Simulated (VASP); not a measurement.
# Fe2Co3 (P-6m2) in VASP: notebook

Fe2Co3 is run at these levels: PBE; tasks: single point, relaxation of cell and atoms.

Everything below comes from runs of VASP 6.6.1. Logs are shortened: lines on timing, memory, paths and dates and some standing lists are left out, and cuts for length are marked.

**1. The cell of the first run**

It takes space group P-6m2 (No. 187, hexagonal). Conventional cell: a = 2.508 Å, b = 2.508 Å, c = 19.844 Å, α = 90.00°, β = 90.00°, γ = 120.00°. Fe (site symmetry -6m2) has 6 Co at 2.46 Å and 6 Fe at 2.51 Å within 3.2 Å. Fe (site symmetry 3m) has 6 Co at 2.46 Å and 6 Fe at 2.51 Å within 3.2 Å. Within 3.2 Å of Fe (site symmetry -6m2) lie 6 Co at 2.46 Å and 6 Fe at 2.51 Å. Co (site symmetry 3m) has 3 Fe at 2.46 Å and 9 Co at 2.46 to 2.51 Å within 3.2 Å. Within 3.2 Å of Co (site symmetry 3m) lie 6 Fe at 2.46 Å and 6 Co at 2.51 Å. Co (site symmetry 3m) has 3 Fe at 2.46 Å and 9 Co at 2.46 to 2.51 Å within 3.2 Å.

**2. Single point, PBE, collinear spin, ferromagnetic start**

INCAR

```
SYSTEM = Fe2Co3
PREC = Accurate
ENCUT = 520
EDIFF = 1E-7
ISMEAR = 0
SIGMA = 0.1
LREAL = .FALSE.
LASPH = .TRUE.
NELM = 150
ALGO = Normal
ISIF = 2
LWAVE = .FALSE.
LCHARG = .TRUE.
ISPIN = 2
MAGMOM = 4 4 4 4 3 3 3 3 3 3
LORBIT = 11
LMAXMIX = 4
GGA = PE
LELF = .TRUE.
LVHAR = .TRUE.
NBANDS = 58
```

KPOINTS

```
regular mesh
0
G
  6 6 1
  0 0 0
```

POSCAR

```
Fe2Co3
1.0
    2.5079744900      0.0000000000      0.0000000000
   -1.2539872400      2.1719696200      0.0000000000
    0.0000000000      0.0000000000     19.8442155000
Fe Co
4 6
Direct
    0.3333333300      0.6666666700      0.0000000000
    0.6666666700      0.3333333300      0.3000000000
    0.6666666700      0.3333333300      0.5000000000
    0.6666666700      0.3333333300      0.7000000000
    0.3333333300      0.6666666700      0.2000000000
    0.3333333300      0.6666666700      0.4000000000
    0.3333333300      0.6666666700      0.6000000000
    0.3333333300      0.6666666700      0.8000000000
    0.6666666700      0.3333333300      0.1000000000
    0.6666666700      0.3333333300      0.9000000000
```

Potentials or basis: VASP PAW PBE potentials, release 64 (Fe, Co).

Launch:

```sh
> cat potpaw_PBE.64/Fe/POTCAR potpaw_PBE.64/Co/POTCAR > POTCAR
> mpirun -np 1 vasp_std > vasp.out
```

OUTCAR:

```text
SYSTEM = Fe2Co3
   PREC = Accurate
   ENCUT = 520
   EDIFF = 1E-7
   ISMEAR = 0
   LREAL = .FALSE.
   LASPH = .TRUE.
   NELM = 150
   ISIF = 2
   ISPIN = 2
   LORBIT = 11
   GGA = PE

 ion  position               nearest neighbor table
   1  0.333  0.667  0.000-   9 2.46  10 2.46   9 2.46  10 2.46   9 2.46  10 2.46
   2  0.667  0.333  0.300-   5 2.46   6 2.46   5 2.46   6 2.46   5 2.46   6 2.46
   3  0.667  0.333  0.500-   6 2.46   7 2.46   6 2.46   7 2.46   6 2.46   7 2.46
   4  0.667  0.333  0.700-   8 2.46   7 2.46   8 2.46   7 2.46   8 2.46   7 2.46
   5  0.333  0.667  0.200-   2 2.46   9 2.46   2 2.46   9 2.46   2 2.46   9 2.46
   6  0.333  0.667  0.400-   2 2.46   3 2.46   2 2.46   3 2.46   2 2.46   3 2.46
   7  0.333  0.667  0.600-   3 2.46   4 2.46   3 2.46   4 2.46   3 2.46   4 2.46
   8  0.333  0.667  0.800-   4 2.46  10 2.46   4 2.46  10 2.46   4 2.46  10 2.46
   9  0.667  0.333  0.100-   1 2.46   5 2.46   1 2.46   5 2.46   1 2.46   5 2.46
  10  0.667  0.333  0.900-   1 2.46   8 2.46   1 2.46   8 2.46   1 2.46   8 2.46

  LATTYP: Found a hexagonal cell.
 ALAT       =     2.5079744900
 C/A-ratio  =     7.9124471079

  Lattice vectors:

 A1 = (   2.5079744900,   0.0000000000,   0.0000000000)
 A2 = (  -1.2539872400,   2.1719696200,   0.0000000000)
 A3 = (   0.0000000000,   0.0000000000,  19.8442155000)

Analysis of symmetry for initial positions (statically):
=====================================================================
 Subroutine PRICEL returns:
 Original cell was already a primitive cell.

 Routine SETGRP: Setting up the symmetry group for a
 hexagonal supercell.

 Subroutine GETGRP returns: Found 12 space group operations
 (whereof 12 operations were pure point group operations)
 out of a pool of 24 trial point group operations.

The static configuration has the point symmetry D_3h.

Analysis of symmetry for dynamics (positions and initial velocities):
=====================================================================
 Subroutine PRICEL returns:
 Original cell was already a primitive cell.

 Routine SETGRP: Setting up the symmetry group for a
 hexagonal supercell.

 Subroutine GETGRP returns: Found 12 space group operations
 (whereof 12 operations were pure point group operations)
 out of a pool of 24 trial point group operations.

The dynamic configuration has the point symmetry D_3h.

Analysis of structural, dynamic, and magnetic symmetry:
=====================================================================
 Subroutine PRICEL returns:
 Original cell was already a primitive cell.

 Routine SETGRP: Setting up the symmetry group for a
 hexagonal supercell.

 Subroutine GETGRP returns: Found 12 space group operations
 (whereof 12 operations were pure point group operations)
 out of a pool of 24 trial point group operations.

The overall configuration has the point symmetry D_3h.

 Subroutine INISYM returns: Found 12 space group operations
 (whereof 12 operations are pure point group operations),
 and found     1 'primitive' translations

----------------------------------------------------------------------------------------

                                     Primitive cell

  volume of cell :     108.0963

  direct lattice vectors                    reciprocal lattice vectors
     2.507974490  0.000000000  0.000000000     0.398728139  0.230205797  0.000000000
    -1.253987240  2.171969620  0.000000000     0.000000000  0.460411596  0.000000000
     0.000000000  0.000000000 19.844215500     0.000000000  0.000000000  0.050392519

  length of vectors
     2.507974490  2.507974487 19.844215500     0.460411596  0.460411596  0.050392519

  position of ions in fractional coordinates (direct lattice)
     0.333333330  0.666666670  0.000000000
     0.666666670  0.333333330  0.300000000
     0.666666670  0.333333330  0.500000000
     0.666666670  0.333333330  0.700000000
     0.333333330  0.666666670  0.200000000
     0.333333330  0.666666670  0.400000000
     0.333333330  0.666666670  0.600000000
     0.333333330  0.666666670  0.800000000
[... 47 lines left out ...]
 cond. band min:       8.6813887417   @ k =   0.3333  -0.0000   0.0000
 fundamental gap:      0.0148164896
 Fermi energy:         8.6802789389

 spin component 1

 k-point     1 :       0.0000    0.0000    0.0000
  band No.  band energies     occupation
      1      -0.1583      1.00000
      2       0.2537      1.00000
      3       0.2638      1.00000
      4       1.4051      1.00000
      5       1.4268      1.00000
      6       2.8439      1.00000
[... 395 lines left out ...]
     54      14.1025      0.00000
     55      14.1085      0.00000
 Fermi energy:         8.6802789389

 spin component 2

 k-point     1 :       0.0000    0.0000    0.0000
  band No.  band energies     occupation
      1      -0.0245      1.00000
      2       0.3775      1.00000
      3       0.4162      1.00000
      4       1.5133      1.00000
      5       1.6585      1.00000
      6       3.1471      1.00000
[... 395 lines left out ...]
     54      14.9800      0.00000
     55      14.9953      0.00000
 [bands above 55 left out]

------------------------ aborting loop because EDIFF is reached ----------------------------------------

  FORCE on cell =-STRESS in cart. coord.  units (eV):
  Direction    XX          YY          ZZ          XY          YZ          ZX
  --------------------------------------------------------------------------------------
  -------------------------------------------------------------------------------------
  Total        4.2761074      4.2761074     10.8157963      0.0000000     -0.0000000      0.0000000
  in kB       63.3794390     63.3794390    160.3091411      0.0000001     -0.0000000      0.0000000
  external PRESSURE =      95.6893397 kB  Pullay stress =       0.0000000 kB

 VOLUME and BASIS-vectors are now :
 -----------------------------------------------------------------------------
  energy-cutoff  :      520.00
  volume of cell :      108.10
      direct lattice vectors                 reciprocal lattice vectors
     2.507974490  0.000000000  0.000000000     0.398728139  0.230205797  0.000000000
    -1.253987240  2.171969620  0.000000000     0.000000000  0.460411596  0.000000000
     0.000000000  0.000000000 19.844215500     0.000000000  0.000000000  0.050392519

 POSITION                                       TOTAL-FORCE (eV/Angst)
 -----------------------------------------------------------------------------------
     -0.00000      1.44798      0.00000         0.000000     -0.000000      0.000000
      1.25399      0.72399      5.95326        -0.000000      0.000000      0.228095
      1.25399      0.72399      9.92211        -0.000000     -0.000000      0.000000
      1.25399      0.72399     13.89095        -0.000000      0.000000     -0.228095
     -0.00000      1.44798      3.96884        -0.000000     -0.000000     -0.502284
     -0.00000      1.44798      7.93769         0.000000     -0.000000     -0.048989
     -0.00000      1.44798     11.90653         0.000000     -0.000000      0.048989
     -0.00000      1.44798     15.87537        -0.000000      0.000000      0.502284
      1.25399      0.72399      1.98442         0.000000     -0.000000      0.492852
      1.25399      0.72399     17.85979         0.000000     -0.000000     -0.492852
 -----------------------------------------------------------------------------------
    total drift:                               -0.000000      0.000000     -0.000000

  FREE ENERGIE OF THE ION-ELECTRON SYSTEM (eV)
  ---------------------------------------------------
  free  energy   TOTEN  =       -74.2456793590 eV

  energy  without entropy=      -74.1624099980  energy(sigma->0) =      -74.20404468

 total charge

# of ion       s       p       d       tot
------------------------------------------
    1        0.507   0.556   6.273   7.336
    2        0.508   0.552   6.274   7.334
    3        0.509   0.548   6.275   7.332
    4        0.508   0.552   6.274   7.334
    5        0.499   0.530   7.278   8.307
    6        0.503   0.536   7.299   8.338
    7        0.503   0.536   7.299   8.338
    8        0.499   0.530   7.278   8.307
    9        0.498   0.530   7.279   8.307
   10        0.498   0.530   7.279   8.307
--------------------------------------------------
tot          5.031   5.401  68.809  79.242

 magnetization (x)

# of ion       s       p       d       tot
------------------------------------------
    1       -0.011  -0.036   2.484   2.437
    2       -0.010  -0.029   2.500   2.461
    3       -0.010  -0.022   2.494   2.462
    4       -0.010  -0.029   2.500   2.461
    5       -0.018  -0.048   1.717   1.650
    6       -0.021  -0.045   1.672   1.606
    7       -0.021  -0.045   1.672   1.606
    8       -0.018  -0.048   1.717   1.650
    9       -0.019  -0.049   1.717   1.650
   10       -0.019  -0.049   1.717   1.650
--------------------------------------------------
tot         -0.158  -0.399  20.191  19.635
```

It took 3.5 min on 1 thread of AMD EPYC 9R45 (Zen 5), shared host; peak memory 0.28 GiB.

What came out:

```
Free energy                                           : -74.2457 eV
Pressure                                              : 9.6 GPa
Largest force                                         : 0.502 eV/Å
Net moment                                            : 19.66 μB per cell
Site moments                                          : Fe +2.44, +2.46 (each value once); Co +1.65, +1.61 (each value once) μB
Valence electrons inside the program's atomic spheres : Fe 7.34, 7.33 (each value once); Co 8.31, 8.34 (each value once)
```

Forces on the atoms (eV/Å):
```
Fe   0.000  0.000  0.000
Fe   0.000  0.000  0.228
Fe   0.000  0.000  0.000
Fe   0.000  0.000 -0.228
Co   0.000  0.000 -0.502
Co   0.000  0.000 -0.049
Co   0.000  0.000  0.049
Co   0.000  0.000  0.502
Co   0.000  0.000  0.493
Co   0.000  0.000 -0.493
```

Levels at points of the mesh, in eV from the Fermi level:
Spin up:
```
           k point  band 53  band 54  band 55  band 56  band 57  band 58
(0.00, 0.00, 0.00)    -0.64    -0.54    -0.54    -0.50    -0.50    -0.43
(0.50, 0.00, 0.00)     1.22     1.25     1.54     2.36     2.47     3.30
```
Spin down:
| k point | band 31 | band 32 | band 33 | band 34 | band 35 | band 36 |
| --- | --- | --- | --- | --- | --- | --- |
| (0.00, 0.00, 0.00) | -0.31 | -0.29 | -0.22 | -0.14 | -0.14 | -0.09 |
| (0.50, 0.00, 0.00) | 0.25 | 0.35 | 0.38 | 0.54 | 1.09 | 1.15 |

Caveat: the k points lie up to 0.48 Å⁻¹ apart; the highest band is partly filled, so the run has too few bands.

**3. Single point, PBE, collinear spin, ferromagnetic start**

This run uses another cell than the first one, of 11.32 Å³/atom.

INCAR

```
PREC = Accurate ; ENCUT = 520
EDIFF = 1E-6 ; ISMEAR = 0
SIGMA = 0.1 ; LREAL = F
LASPH = T ; NELM = 150
ALGO = Normal ; ISIF = 2
LWAVE = F ; LCHARG = T
ISPIN = 2 ; MAGMOM = 4 4 4 4 3 3 3 3 3 3
LORBIT = 11 ; LMAXMIX = 4
GGA = PE ; LELF = T
LVHAR = T ; NBANDS = 58
```

KPOINTS

```
regular mesh
0
Gamma
  6 6 1
```

POSCAR

```
Fe2Co3
1.0
    2.4937392949     -0.0000000029      0.0000000000
   -1.2468696450      2.1596415812      0.0000000000
    0.0000000000      0.0000000000     21.0183399504
Fe Co
4 6
Direct
    0.3333333333      0.6666666667      0.0000000000
    0.6666666667      0.3333333333      0.2982430202
    0.6666666667      0.3333333333      0.5000000000
    0.6666666667      0.3333333333      0.7017569798
    0.3333333333      0.6666666667      0.1968611505
    0.3333333333      0.6666666667      0.3992571123
    0.3333333333      0.6666666667      0.6007428877
    0.3333333333      0.6666666667      0.8031388495
    0.6666666667      0.3333333333      0.1014523259
    0.6666666667      0.3333333333      0.8985476741
```

Potentials or basis: VASP PAW PBE potentials, release 64 (Fe, Co).

Launch:

```sh
> cat potpaw_PBE.64/Fe/POTCAR potpaw_PBE.64/Co/POTCAR > POTCAR
> mpirun -np 1 vasp_std > vasp.out
```

It took 3 min on 1 thread of AMD EPYC 9R45 (Zen 5), shared host; peak memory 0.29 GiB.

It converged, with:

* Free energy: -74.5929 eV
* Pressure: -0.4 GPa
* Largest force: 0.015 eV/Å
* Net moment: 20.05 μB per cell
* Site moments: Fe +2.54, +2.52, +2.49 (each value once); Co +1.67, +1.69 (each value once) μB
* Valence electrons inside the program's atomic spheres: Fe 7.22, 7.23 (each value once); Co 8.25, 8.22 (each value once)

Forces in eV/Å, atoms in the order of the input:
```
Fe   0.000  0.000  0.000
Fe   0.000  0.000  0.011
Fe   0.000  0.000  0.000
Fe   0.000  0.000 -0.011
Co   0.000  0.000 -0.015
Co   0.000  0.000  0.003
Co   0.000  0.000 -0.003
Co   0.000  0.000  0.015
Co   0.000  0.000  0.015
Co   0.000  0.000 -0.015
```

Stress tensor (GPa, compression positive):
```
 0.00  0.00  0.00
 0.00  0.00  0.00
 0.00  0.00 -1.06
```

Levels at points of the mesh, in eV from the Fermi level:
Spin up:
| k point | band 52 | band 53 | band 54 | band 55 | band 56 | band 57 | band 58 |
| --- | --- | --- | --- | --- | --- | --- | --- |
| (0.00, 0.00, 0.00) | -0.89 | -0.89 | -0.81 | -0.81 | -0.81 | -0.81 | -0.75 |
| (0.50, 0.00, 0.00) | 1.14 | 1.17 | 1.19 | 1.46 | 2.26 | 2.30 | 3.19 |
Spin down:
| k point | band 31 | band 32 | band 33 | band 34 | band 35 | band 36 |
| --- | --- | --- | --- | --- | --- | --- |
| (0.00, 0.00, 0.00) | -0.71 | -0.42 | -0.10 | -0.10 | 0.01 | 0.01 |
| (0.50, 0.00, 0.00) | 0.26 | 0.26 | 0.34 | 0.61 | 1.01 | 1.21 |

Caveat: the k points lie up to 0.48 Å⁻¹ apart; the highest band is partly filled, so the run has too few bands.

**4. Relaxation of cell and atoms, PBE, collinear spin, ferromagnetic start**

INCAR

```
PREC = Accurate ; ENCUT = 600
EDIFF = 1E-6 ; ISMEAR = 0
SIGMA = 0.1 ; LREAL = F
LASPH = T ; NELM = 150
ALGO = Normal ; ISIF = 3
LWAVE = F ; LCHARG = F
ISPIN = 2 ; MAGMOM = 4 4 4 4 3 3 3 3 3 3
LORBIT = 11 ; LMAXMIX = 4
GGA = PE ; IBRION = 2
NSW = 90 ; EDIFFG = -0.04
```

KPOINTS is that of step 3.

POSCAR

```
Fe2Co3
1.0
    2.5079744900      0.0000000000      0.0000000000
   -1.2539872400      2.1719696200      0.0000000000
    0.0000000000      0.0000000000     19.8442155000
Fe Co
4 6
Direct
    0.3333333300      0.6666666700      0.0000000000
    0.6666666700      0.3333333300      0.3000000000
    0.6666666700      0.3333333300      0.5000000000
    0.6666666700      0.3333333300      0.7000000000
    0.3333333300      0.6666666700      0.2000000000
    0.3333333300      0.6666666700      0.4000000000
    0.3333333300      0.6666666700      0.6000000000
    0.3333333300      0.6666666700      0.8000000000
    0.6666666700      0.3333333300      0.1000000000
    0.6666666700      0.3333333300      0.9000000000
```

Launch:

```sh
> cat potpaw_PBE.64/Fe/POTCAR potpaw_PBE.64/Co/POTCAR > POTCAR
> mpirun -np 1 vasp_std > vasp.out
```

Wall time 20 min (1 thread of AMD EPYC 9R45 (Zen 5), shared host); peak memory 0.31 GiB.

It converged, with:

| Item | Value |
| --- | --- |
| Free energy | -74.6211 eV |
| Relaxed volume | 11.30 Å³/atom |
| Relaxed cell | a = 2.493 Å, b = 2.493 Å, c = 20.981 Å, α = 90.00°, β = 90.00°, γ = 120.00° |
| Space group after relaxing (to 0.1 Å) | P-6m2 (No. 187) |
| Energy gained by relaxing | 36.7 meV/atom |
| Ionic steps | 16 |
| Pressure after relaxing | 0.1 GPa |
| Largest force after relaxing | 0.026 eV/Å |
| Net moment | 20.17 μB per cell |
| Site moments | Fe +2.55, +2.53, +2.52 (each value once); Co +1.68, +1.70 (each value once) μB |
| Valence electrons inside the program's atomic spheres | Fe 7.21, 7.23, 7.24 (each value once); Co 8.25, 8.22 (each value once) |

Forces in eV/Å, atoms in the order of the input:
```
Fe   0.000  0.000  0.000
Fe   0.000  0.000 -0.024
Fe   0.000  0.000  0.000
Fe   0.000  0.000  0.024
Co   0.000  0.000 -0.003
Co   0.000  0.000  0.018
Co   0.000  0.000 -0.018
Co   0.000  0.000  0.003
Co   0.000  0.000 -0.026
Co   0.000  0.000  0.026
```

The path:
```csv
step,energy change (eV),largest force (eV/Å),pressure (GPa),volume (Å³)
1,0.0000,0.5029,9.67,108.10
2,-0.1373,0.2589,-8.87,118.59
3,-0.2408,0.3463,-2.30,114.32
4,-0.3420,0.2036,-1.23,113.74
5,-0.3543,0.2684,-0.78,113.51
6,-0.3546,0.2798,-0.69,113.46
7,-0.3607,0.1292,0.65,112.64
8,-0.3607,0.1282,0.68,112.64
9,-0.3631,0.0781,-0.08,113.08
10,-0.3631,0.0763,0.09,113.07
11,-0.3639,0.0496,-0.31,113.21
12,-0.3642,0.0477,-0.47,113.32
13,-0.3647,0.0531,-0.32,113.23
14,-0.3654,0.0702,0.15,112.97
15,-0.3658,0.0591,0.16,112.97
16,-0.3665,0.0257,0.14,112.96
```

Final structure:
```
Fe Co
1.0
     2.49333    0.00000    0.00000
    -1.24667    2.15929    0.00000
     0.00000    0.00000   20.98116
Fe Co
4 6
Direct
  0.33333 0.66667 0.00000
  0.66667 0.33333 0.29851
  0.66667 0.33333 0.50000
  0.66667 0.33333 0.70149
  0.33333 0.66667 0.19709
  0.33333 0.66667 0.39925
  0.33333 0.66667 0.60075
  0.33333 0.66667 0.80291
  0.66667 0.33333 0.10176
  0.66667 0.33333 0.89824
```

Levels at points of the mesh, in eV from the Fermi level:
Spin up:
| k point | band 51 | band 52 | band 53 | band 54 | band 55 | band 56 | band 57 | band 58 | band 59 |
| --- | --- | --- | --- | --- | --- | --- | --- | --- | --- |
| (0.00, 0.00, 0.00) | -0.99 | -0.89 | -0.89 | -0.81 | -0.81 | -0.80 | -0.80 | -0.75 | -0.75 |
| (0.50, 0.00, 0.00) | 1.05 | 1.14 | 1.18 | 1.19 | 1.46 | 2.27 | 2.30 | 3.19 | 3.20 |
Spin down:
```csv
k point,band 29,band 30,band 31,band 32,band 33,band 34,band 35,band 36,band 37,band 38
"(0.00, 0.00, 0.00)",-0.72,-0.71,-0.71,-0.39,-0.10,-0.10,0.01,0.01,0.04,0.04
"(0.50, 0.00, 0.00)",-0.02,0.19,0.27,0.28,0.35,0.62,1.02,1.21,1.26,1.29
```

Caveat: the k points lie up to 0.48 Å⁻¹ apart in the final cell; the bands computed are all filled at some k points, so no gap is given.

**5. Overview**

```csv
task,cell,cutoff (eV),pressure (GPa),moment (μB),largest force (eV/Å)
single point,"a = 2.508, b = 2.508, c = 19.844 Å, angles 90.0, 90.0, 120.0°, 10 atoms, atomic positions A",520,9.6,19.66,0.50
single point,"a = 2.494, b = 2.494, c = 21.018 Å, angles 90.0, 90.0, 120.0°, 10 atoms, atomic positions B",520,-0.4,20.05,0.02
relaxation of cell and atoms,"relaxed from a = 2.508, b = 2.508, c = 19.844 Å, angles 90.0, 90.0, 120.0°, 10 atoms, atomic positions A",600,0.1,20.17,0.03
```

Alike in all rows: level PBE; potentials or basis VASP PAW PBE potentials, release 64 (Fe, Co); spin collinear, ferromagnetic start; k mesh 6 × 6 × 1; smearing gaussian 0.1 eV.

Caveats: all runs use coarse meshes; the highest band is partly filled, so the run has too few bands (at least some runs); the bands computed are all filled at some k points, so no gap is given (at least some runs).

Total energies depend on the potentials used, so only differences within one code and one set of settings carry meaning.
